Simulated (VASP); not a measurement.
Here is a VASP 6.6.1 calculation.

Contents of POSCAR:

```
ZnCu
1.0
    2.9386444100      0.0000000000      0.0000000000
    0.0000000000      2.9386444100      0.0000000000
    0.0000000000      0.0000000000      2.9386444100
Zn Cu
1 1
Direct
    0.5000000000      0.5000000000      0.5000000000
    0.0000000000      0.0000000000      0.0000000000
```

Contents of INCAR.step1:

```
SYSTEM = ZnCu
PREC = Accurate
ENCUT = 520
ISMEAR = -1
SIGMA = 0.1
LREAL = .False.
LASPH = .True.
NELM = 100
GGA = PE
ALGO = Normal
EDIFF = 1E-4
LWAVE = .True.
LCHARG = .False.
```

File INCAR.step2:

```
SYSTEM = ZnCu
PREC = Accurate
ENCUT = 520
EDIFF = 1E-6
ISMEAR = -1
SIGMA = 0.1
LREAL = .False.
LASPH = .True.
NELM = 100
ALGO = Normal
ISIF = 2
LWAVE = .False.
LCHARG = .False.
METAGGA = R2SCAN
LMIXTAU = .True.
IBRION = 2
NSW = 50
EDIFFG = -0.01
ISTART = 1
```

The input KPOINTS:

```
regular mesh
0
Gamma
  11 11 11
  0 0 0
```

Potentials or basis: VASP PAW PBE potentials, release 64 (Zn, Cu).

Run with:

```console
$ cat potpaw_PBE.64/Zn/POTCAR potpaw_PBE.64/Cu/POTCAR > POTCAR
$ cp INCAR.step1 INCAR
$ mpirun -np 1 vasp_std > vasp.out
$ cp INCAR.step2 INCAR
$ mpirun -np 1 vasp_std > vasp.out
```

Q: Predict the band gap on the k mesh.

A: Zero (an odd number of electrons rules out a gap without spin polarisation).

Final structure:
```
CELL_PARAMETERS angstrom
2.93864 0.00000 0.00000
0.00000 2.93864 0.00000
0.00000 0.00000 2.93864
ATOMIC_POSITIONS crystal
Zn 0.50000 0.50000 0.50000
Cu 0.00000 0.00000 0.00000
```

Caveat: the relaxation stopped at its first step, so nothing moved.

Timing: the r2SCAN relaxation behind this (2 atoms in its input) took 26 s of wall time on one MPI rank of Intel Xeon 6975P-C (Granite Rapids). The host was shared with other jobs.
